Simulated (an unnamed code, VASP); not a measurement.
One calculation of Si12O23, two programs

```
Si O
1.0
    -2.49840    4.32736    5.45760
     4.99680    0.00000    5.45760
     4.99680    8.65471    0.00000
Si O
12 23
Direct
  0.75135 0.26921 0.13379
  0.16635 0.21104 0.17214
  0.60349 0.08579 0.97328
  0.73195 0.25473 0.63178
  0.15901 0.15540 0.64919
  0.59262 0.06252 0.46560
  0.23366 0.76701 0.36882
  0.66371 0.65830 0.40388
  0.09670 0.53942 0.21054
  0.24362 0.74747 0.87019
  0.66010 0.67430 0.91356
  0.09358 0.56825 0.70525
  0.98376 0.26585 0.09590
  0.37075 0.16505 0.04613
  0.13615 0.68725 0.04417
  0.14793 0.00173 0.29948
  0.73237 0.10115 0.07104
  0.97158 0.21862 0.57964
  0.35332 0.09417 0.52081
  0.12320 0.72204 0.54332
  0.13624 0.97177 0.79605
  0.17144 0.34122 0.69441
  0.67091 0.09314 0.58827
  0.47139 0.72970 0.33937
  0.85697 0.58343 0.28089
  0.64925 0.22539 0.31023
  0.63335 0.47761 0.55170
  0.69283 0.84066 0.44543
  0.19597 0.61209 0.30200
  0.47580 0.73630 0.84157
  0.86104 0.61675 0.79015
  0.65609 0.22835 0.80796
  0.63414 0.48546 0.05614
  0.66028 0.85732 0.96848
  0.22725 0.59405 0.79369
```

Alike in both runs: functional PBE; dispersion D3(BJ); k mesh 2 × 2 × 2; occupations fermi-dirac, width 0.02 eV; no spin polarisation.

The unnamed code relaxed the structure, and its values are those at the end. VASP's run is a single point on that final structure, the one shown.

|  | VASP | unnamed code |
| --- | --- | --- |
| version | VASP 6.6.1 | unnamed code |
| potentials or method | VASP PAW PBE potentials, release 64 (Si, O) | scalar-relativistic, plane waves, PAW |
| plane-wave cutoff (eV) | 520 | 420 |
| valence electrons in the cell | 186 | 186 |

```csv
,VASP,unnamed code,unnamed code less VASP
rms of the force components (eV/Å),0.010,0.001,-0.0090
```

The k mesh is coarse, so the values compare programs but aren't converged.

How long it took:

- unnamed code: 88 s of wall time on 4 threads of an Arm Neoverse V1, started by `dft run input.yaml --threads 4 --pin off --max-ram 10240MiB --backend cpu --events-out ev --progress --plain --runs-dir out`.

Each run was timed once on a shared host, so it is rough. The unnamed code's time covers its whole relaxation, of 14 steps. The unnamed code was a development build.
